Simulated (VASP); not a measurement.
Crystal: ZrB2.

```
Zr B
1.0
     3.17539    0.00000    0.00000
    -1.58770    2.74997    0.00000
     0.00000    0.00000    3.68550
Zr B
1 2
Direct
  0.00000 0.00000 0.50000
  0.33333 0.66667 0.50000
  0.66667 0.33333 0.50000
```

The cell was generated, and may not be a known phase.

- Program: VASP 6.6.1
- Task: relaxation of cell and atoms
- Functional: PBE
- Potentials or basis: VASP PAW PBE potentials, release 64 (Zr_sv, B)
- Cutoff: 500 eV
- k mesh: 7 × 7 × 5
- Occupations: gaussian, width 0.2 eV
- Spin: no spin polarisation

At the start: pressure 142.6 GPa; volume 10.73 Å³/atom.

Where does the relaxation end?

Over 7 steps the energy falls by 2682.0 meV/atom and the volume is 16.59 Å³/atom (+54.7 %); space group P6/mmm (No. 191, to 0.1 Å) before and after.

The path:
| step | energy change (eV) | largest force (eV/Å) | pressure (GPa) | volume (Å³) |
| --- | --- | --- | --- | --- |
| 1 | 0.0000 | 0.0000 | 142.62 | 32.18 |
| 2 | -2.2989 | 0.0000 | -21.86 | 92.14 |
| 3 | -7.8482 | 0.0000 | -8.83 | 54.43 |
| 4 | -7.9906 | 0.0000 | -5.25 | 52.17 |
| 5 | -8.0431 | 0.0000 | 0.79 | 49.51 |
| 6 | -8.0450 | 0.0000 | -0.39 | 49.96 |
| 7 | -8.0460 | 0.0000 | -0.33 | 49.77 |

Final structure:
```
Zr B
1.0
     3.95447    0.00000    0.00000
    -1.97723    3.42467    0.00000
     0.00000    0.00000    3.67530
Zr B
1 2
Direct
  0.00000 0.00000 0.50000
  0.33333 0.66667 0.50000
  0.66667 0.33333 0.50000
```

Caveat: the volume moved by over 15 % at a fixed basis, so the end points are rough.

The PBE cell relaxation behind this (3 atoms in its input) took 59 s of wall time on one MPI rank of Intel Xeon 8481C. Command: `mpirun -np 1 vasp_std > vasp.out`. The host was shared with other jobs.
